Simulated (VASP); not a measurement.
A run of VASP 6.6.1 is set up as follows.

Contents of INCAR:

```
SYSTEM = FeSi2
PREC = Accurate
ENCUT = 520
EDIFF = 1E-8
ISMEAR = -1
SIGMA = 0.15
LREAL = .False.
LASPH = .True.
NELM = 80
ALGO = Normal
ISIF = 2
LWAVE = .False.
LCHARG = .False.
GGA = PS
IBRION = 8
NSW = 1
```

KPOINTS

```
Automatic mesh
0
Gamma
  16 16 8
  0 0 0
```

File POSCAR:

```
FeSi2
1.0
    2.6587285340      0.0000000000      0.0000000000
    0.0000000000      2.6587285340      0.0000000000
    0.0000000000      0.0000000000      5.0806992093
Fe Si
1 2
Direct
    0.0000000000      0.0000000000      0.0000000000
    0.5000000000      0.5000000000      0.2722782088
    0.5000000000      0.5000000000      0.7277217912
```

Potentials or basis: VASP PAW PBE potentials, release 64 (Fe, Si).

The run is started by

```bash
$ cat potpaw_PBE.64/Fe/POTCAR potpaw_PBE.64/Si/POTCAR > POTCAR
$ mpirun -np 1 vasp_std > vasp.out
```

Problem. Predict the highest phonon frequency at Γ.

Solution. 571 cm⁻¹.

Phonon frequencies in cm⁻¹ (negative: imaginary):
```
              q point                    frequencies
(0.000, 0.000, 0.000)  0 0 0 236 236 308 308 377 571
```

Caveat: the cell stands under pressure or tension, which shifts response properties; the run has no spin polarisation. Spin polarisation is off, so any magnetic state and its effect on volume and gap are missing.

Time and hardware: the PBEsol phonon run behind this took 7.6 min of wall time on one MPI rank of Intel Xeon Platinum 8488C (Sapphire Rapids). The host was shared with other jobs, which can slow a run.
